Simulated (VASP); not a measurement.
# SmIn2As3 (I4/mmm) in VASP: single point with PBE

Aim: the single point of SmIn2As3 with PBE.

Program: VASP 6.6.1. These are calculated values, not measurements. Logs are shortened: lines on timing, memory, paths and dates and some standing lists are left out, and cuts for length are marked.

### 1 The cell of the first run

It takes space group I4/mmm (No. 139, tetragonal). Conventional cell: a = 6.307 Å, b = 6.307 Å, c = 10.182 Å, α = 90.00°, β = 90.00°, γ = 90.00°. Sm (site symmetry 4/mmm) has 2 As at 2.65 Å and 4 In at 3.15 Å within 3.5 Å. Within 4.2 Å of In (site symmetry mmm) lie 2 Sm at 3.15 Å and 10 As at 3.15 to 4.12 Å. As (site symmetry 4mm) has 1 As at 2.44 Å and 1 Sm at 2.65 Å within 3.2 Å. Within 3.2 Å of As (site symmetry 4/mmm) lie 2 As at 2.44 Å and 4 In at 3.15 Å.

The cell was generated, and may not be a known phase.

### 2 Single point, PBE

Contents of INCAR:

```
PREC = Accurate
ENCUT = 690
EDIFF = 1E-6
ISMEAR = 0
SIGMA = 0.1
LREAL = False
LASPH = True
NELM = 300
ALGO = All
ISIF = 2
LWAVE = False
LCHARG = True
GGA = PE
LVHAR = True
NBANDS = 38
GGA_COMPAT = False
LMAXMIX = 6
ISEARCH = 1
KPAR = 4
```

Contents of KPOINTS:

```
regular mesh
0
Gamma
  8 8 8
```

Contents of POSCAR:

```
SmIn2As3
1.0
   -3.1533537265      3.1533537265      5.0909917942
    3.1533537265     -3.1533537265      5.0909917942
    3.1533537265      3.1533537265     -5.0909917942
Sm In As
1 2 3
Direct
    0.0000000000      0.0000000000      0.0000000000
    0.5000000000      0.0000000000      0.5000000000
    0.0000000000      0.5000000000      0.5000000000
    0.2607538262      0.2607538262      0.0000000000
    0.7392461738      0.7392461738      0.0000000000
    0.5000000000      0.5000000000      0.0000000000
```

Potentials or basis: VASP PAW PBE potentials, release 64 (Sm, In_d, As).

Launch:

```
> cat potpaw_PBE.64/Sm/POTCAR potpaw_PBE.64/In_d/POTCAR potpaw_PBE.64/As/POTCAR > POTCAR
> mpirun -np 4 vasp_std > vasp.out
```

OUTCAR:

```text
PREC = Accurate
   ENCUT = 690
   EDIFF = 1E-6
   ISMEAR = 0
   LREAL = False
   LASPH = True
   NELM = 300
   ISIF = 2
   GGA = PE

 ion  position               nearest neighbor table
   1  0.000  0.000  0.000-   4 2.65   5 2.65   2 3.15   3 3.15   3 3.15   2 3.15
   2  0.500  0.000  0.500-   1 3.15   6 3.15   6 3.15   1 3.15
   3  0.000  0.500  0.500-   1 3.15   6 3.15   1 3.15   6 3.15
   4  0.261  0.261  0.000-   6 2.44   1 2.65
   5  0.739  0.739  0.000-   6 2.44   1 2.65
   6  0.500  0.500  0.000-   4 2.44   5 2.44   2 3.15   3 3.15   2 3.15   3 3.15

  LATTYP: Found a body centered tetragonal cell.
 ALAT       =     6.3067074530
 C/A-ratio  =     1.6144689863

  Lattice vectors:

 A1 = (  -3.1533537265,   3.1533537265,   5.0909917942)
 A2 = (   3.1533537265,  -3.1533537265,   5.0909917942)
 A3 = (   3.1533537265,   3.1533537265,  -5.0909917942)

Analysis of symmetry for initial positions (statically):
=====================================================================
 Subroutine PRICEL returns:
 Original cell was already a primitive cell.

 Routine SETGRP: Setting up the symmetry group for a
 body centered tetragonal supercell.

 Subroutine GETGRP returns: Found 16 space group operations
 (whereof 16 operations were pure point group operations)
 out of a pool of 16 trial point group operations.

The static configuration has the point symmetry D_4h.

Analysis of symmetry for dynamics (positions and initial velocities):
=====================================================================
 Subroutine PRICEL returns:
 Original cell was already a primitive cell.

 Routine SETGRP: Setting up the symmetry group for a
 body centered tetragonal supercell.

 Subroutine GETGRP returns: Found 16 space group operations
 (whereof 16 operations were pure point group operations)
 out of a pool of 16 trial point group operations.

The dynamic configuration has the point symmetry D_4h.

 Subroutine INISYM returns: Found 16 space group operations
 (whereof 16 operations are pure point group operations),
 and found     1 'primitive' translations

----------------------------------------------------------------------------------------

                                     Primitive cell

  volume of cell :     202.4920

  direct lattice vectors                    reciprocal lattice vectors
    -3.153353726  3.153353726  5.090991794     0.000000000  0.158561342  0.098212690
     3.153353726 -3.153353726  5.090991794     0.158561342  0.000000000  0.098212690
     3.153353726  3.153353726 -5.090991794     0.158561342  0.158561342  0.000000000

  length of vectors
     6.767974357  6.767974357  6.767974357     0.186513892  0.186513892  0.224239601

  position of ions in fractional coordinates (direct lattice)
     0.000000000  0.000000000  0.000000000
     0.500000000  0.000000000  0.500000000
     0.000000000  0.500000000  0.500000000
     0.260753826  0.260753826  0.000000000
     0.739246174  0.739246174  0.000000000
     0.500000000  0.500000000  0.000000000

  ion indices of the primitive-cell ions
   primitive index   ion index
                 1           1
                 2           2
                 3           3
                 4           4
                 5           5
                 6           6

----------------------------------------------------------------------------------------

 KPOINTS: regular mesh

Automatic generation of k-mesh.
 Grid dimensions read from file:
 generate k-points for:    8    8    8

 Generating k-lattice:

  Cartesian coordinates                     Fractional coordinates (reciprocal lattice)
     0.000000000  0.019820168  0.012276586     0.125000000  0.000000000  0.000000000
     0.019820168  0.000000000  0.012276586     0.000000000  0.125000000  0.000000000
     0.019820168  0.019820168  0.000000000     0.000000000  0.000000000  0.125000000

  Length of vectors
     0.023314236  0.023314236  0.028029950

  Shift w.r.t. Gamma in fractional coordinates (k-lattice)
     0.000000000  0.000000000  0.000000000

 Subroutine IBZKPT returns following result:
 ===========================================

 Found     59 irreducible k-points:

 Following reciprocal coordinates:
            Coordinates               Weight
  0.000000  0.000000  0.000000      1.000000
  0.125000  0.000000  0.000000      8.000000
  0.250000  0.000000  0.000000      8.000000
  0.375000  0.000000  0.000000      8.000000
  0.500000  0.000000  0.000000      4.000000
  0.125000  0.125000  0.000000      8.000000
[... 16 lines left out ...]
  0.250000  0.125000  0.125000     16.000000
  0.375000  0.125000  0.125000      8.000000
 [... further k-points ...]
   k-points           NKPTS =     59   k-points in BZ     NKDIM =     59   number of bands    NBANDS=     38
   number of dos      NEDOS =    301   number of ions     NIONS =      6
   total plane-waves  NPLWV = 216000
   dimension x,y,z NGX =    60 NGY =   60 NGZ =   60
   dimension x,y,z NGXF=   120 NGYF=  120 NGZF=  120
   ions per type =               1   2   3
   NGX,Y,Z   is equivalent  to a cutoff of  14.74, 14.74, 14.74 a.u.
   NGXF,Y,Z  is equivalent  to a cutoff of  29.48, 29.48, 29.48 a.u.
 SYSTEM =  unknown system
   PREC   = accura    normal or accurate (medium, high low for compatibility)
   ISTART =      0    job   : 0-new  1-cont  2-samecut
   ICHARG =      2    charge: 1-file 2-atom 10-const
   ISPIN  =      1    spin polarized calculation?
   LNONCOLLINEAR =      F non collinear calculations
   LSORBIT =      F    spin-orbit coupling
   LASPH  =      T    aspherical Exc in radial PAW
   ENCUT  =  690.0 eV  50.71 Ry    7.12 a.u.  14.50 14.50 14.50*2*pi/ulx,y,z
   NELM   =    300;   NELMIN=  2; NELMDL= -5     # of ELM steps
   EDIFF  = 0.1E-05   stopping-criterion for ELM
   LREAL  =      F    real-space projection
   EDIFFG = 0.1E-04   stopping-criterion for IOM
   NSW    =      0    number of steps for IOM
   IBRION =     -1    ionic relax: 0-MD 1-quasi-New 2-CG
   NFREE  =      0    steps in history (QN), initial steepest desc. (CG)
   ISIF   =      2    stress and relaxation
   ISYM   =      2    0-nonsym 1-usesym 2-fastsym
   POTIM  = 0.5000    time-step for ionic-motion
   TEBEG  =    0.0;   TEEND  =   0.0 temperature during run
   PSTRESS=    0.0 pullay stress
   NELECT =      57.0000    total number of electrons
   NUPDOWN=      -1.0000    fix difference up-down
   EMIN   =  10.00;   EMAX   =-10.00  energy-range for DOS
   EFERMI =   0.00;   METHOD = LEGACY
   ISMEAR =     0;   SIGMA  =   0.10  broadening in eV -4-tet -1-fermi 0-gaus
   EFERMI_NEDOS =   21; number of points for ismear=-14 and -15
   IALGO  =     58    algorithm
   IMIX   =      4    mixing-type and parameters
     AMIX     =   0.40;   BMIX     =  1.00
     AMIX_MAG =   1.60;   BMIX_MAG =  1.00
  volume/ion in A,a.u.               =      33.75       227.75
  Fermi-wavevector in a.u.,A,eV,Ry     =   1.072911  2.027509 15.662195  1.151139
  Thomas-Fermi vector in A             =   2.208695
   LORBIT       =      0    0 simple, 1 ext, 2 COOP (PROOUT), +10 PAW based schemes
   GGA     = PE    functional components
   LHFCALC =     F    Hartree Fock is set to
   AEXX    =    0.0000 exact exchange contribution
   IVDW    =     0    specifies the selected vdW correction
   LEPSILON=     F    determine dielectric tensor
   LRPA    =     F    only Hartree local field effects (RPA)
 non-spin polarized calculation
 Gauss-broadening in eV      SIGMA  =   0.10
  energy-cutoff  :      690.00
  volume of cell :      202.49
 maximum number of plane-waves:      8367
 NGX is ok and might be reduce to    60

 number of electron      57.0000004 magnetization

 Free energy of the ion-electron system (eV)
  ---------------------------------------------------
  ext. energy  EPLUGINS =         0.00000000
  ---------------------------------------------------
  free energy    TOTEN  =       -21.23505156 eV

  energy without entropy =      -21.05164128  energy(sigma->0) =      -21.14334642

 E-fermi :   2.5988     XC(G=0):  -8.5666

 val. band max:        2.6010727741   @ k =   0.3750   0.1250   0.1250
 cond. band min:       2.6011130776   @ k =  -0.2500  -0.2500   0.1250
 fundamental gap:      0.0000403035
 Fermi energy:         2.5987663695

 k-point     1 :       0.0000    0.0000    0.0000
  band No.  band energies     occupation
      1     -36.7266      2.00000
      2     -16.6762      2.00000
      3     -16.5008      2.00000
      4     -16.5008      2.00000
      5     -11.8968      2.00000
      6     -11.8866      2.00000
[... 30 lines left out ...]
     37       5.6486      0.00000
     38       5.4703      0.00000

 k-point     2 :       0.1250    0.0000    0.0000
  band No.  band energies     occupation
      1     -36.7266      2.00000
      2     -16.6766      2.00000
      3     -16.5055      2.00000
      4     -16.5010      2.00000
      5     -11.8933      2.00000
      6     -11.8812      2.00000
[... 30 lines left out ...]
     37       4.9148      0.00000
     38       5.3422      0.00000

 k-point     3 :       0.2500    0.0000    0.0000
  band No.  band energies     occupation
      1     -36.7266      2.00000
      2     -16.6775      2.00000
      3     -16.5168      2.00000
      4     -16.5014      2.00000
      5     -11.8907      2.00000
      6     -11.8628      2.00000
[... 30 lines left out ...]
     37       4.7084      0.00000
     38       5.2137      0.00000

 k-point     4 :       0.3750    0.0000    0.0000
  band No.  band energies     occupation
      1     -36.7265      2.00000
      2     -16.6783      2.00000
      3     -16.5280      2.00000
      4     -16.5018      2.00000
      5     -11.8896      2.00000
      6     -11.8450      2.00000
[... 30 lines left out ...]
     37       5.1066      0.00000
     38       5.2992      0.00000
[... 703 lines left out ...]
      4     -16.5172      2.00000
      5     -11.8649      2.00000
      6     -11.8602      2.00000
[... 30 lines left out ...]
     37       4.7797      0.00000
     38       5.1283      0.00000

 k-point    23 :       0.2500    0.1250    0.1250
  band No.  band energies     occupation
      1     -36.7264      2.00000
      2     -16.6788      2.00000
      3     -16.5285      2.00000
      4     -16.5177      2.00000
      5     -11.8623      2.00000
      6     -11.8449      2.00000
[... 30 lines left out ...]
     37       4.5250      0.00000
     38       5.3612      0.00000

 k-point    24 :       0.3750    0.1250    0.1250
  band No.  band energies     occupation
      1     -36.7264      2.00000
      2     -16.6791      2.00000
      3     -16.5331      2.00000
      4     -16.5178      2.00000
      5     -11.8621      2.00000
      6     -11.8403      2.00000
[... 30 lines left out ...]
     37       4.2639      0.00000
     38       5.5704      0.00000

 [... further k-points ...]

------------------------ aborting loop because EDIFF is reached ----------------------------------------

  FORCE on cell =-STRESS in cart. coord.  units (eV):
  Direction    XX          YY          ZZ          XY          YZ          ZX
  --------------------------------------------------------------------------------------
  -------------------------------------------------------------------------------------
  Total       -0.2136274     -0.2136274     -0.8788678      0.0000000     -0.0000000      0.0000000
  in kB       -1.6902841     -1.6902841     -6.9538665      0.0000000     -0.0000000      0.0000000
  external PRESSURE =      -3.4448116 kB  Pullay stress =       0.0000000 kB

 VOLUME and BASIS-vectors are now :
 -----------------------------------------------------------------------------
  energy-cutoff  :      690.00
  volume of cell :      202.49
      direct lattice vectors                 reciprocal lattice vectors
    -3.153353726  3.153353726  5.090991794     0.000000000  0.158561342  0.098212690
     3.153353726 -3.153353726  5.090991794     0.158561342  0.000000000  0.098212690
     3.153353726  3.153353726 -5.090991794     0.158561342  0.158561342  0.000000000

 POSITION                                       TOTAL-FORCE (eV/Angst)
 -----------------------------------------------------------------------------------
      0.00000      0.00000      0.00000        -0.000000     -0.000000     -0.000000
      0.00000      3.15335      0.00000        -0.000000     -0.000000     -0.000000
      3.15335      0.00000      0.00000        -0.000000     -0.000000     -0.000000
      0.00000      0.00000      2.65499        -0.000000     -0.000000     -0.732065
      0.00000      0.00000      7.52699         0.000000      0.000000      0.732065
      0.00000      0.00000      5.09099        -0.000000     -0.000000     -0.000000
 -----------------------------------------------------------------------------------
    total drift:                                0.000000      0.000000      0.000000

  FREE ENERGIE OF THE ION-ELECTRON SYSTEM (eV)
  ---------------------------------------------------
  free  energy   TOTEN  =       -21.2350515570 eV

  energy  without entropy=      -21.0516507119  energy(sigma->0) =      -21.14335113
```

Run time: 27 min. Hardware: 4 MPI ranks of Intel Xeon Platinum 8259CL at 2.50GHz (Skylake/Cascade Lake), shared host; peak memory 1.6 GiB.

Results:

```yaml
Free_energy: -21.2351 eV
Pressure: -0.3 GPa
Largest_force: 0.732 eV/Å
Band_gap_on_the_k_mesh: zero (an odd number of electrons rules out a gap without spin polarisation)
```

Forces in eV/Å, atoms in the order of the input:
```
Sm   0.000  0.000  0.000
In   0.000  0.000  0.000
In   0.000  0.000  0.000
As   0.000  0.000 -0.732
As   0.000  0.000  0.732
As   0.000  0.000  0.000
```

Caveat: spin-orbit coupling is left out, which moves the levels of the heavy elements; an odd number of electrons without spin polarisation forces a metal; a magnetic or distorted state may lie lower; semilocal functionals describe open f shells poorly, which spoils levels, moments and volumes.
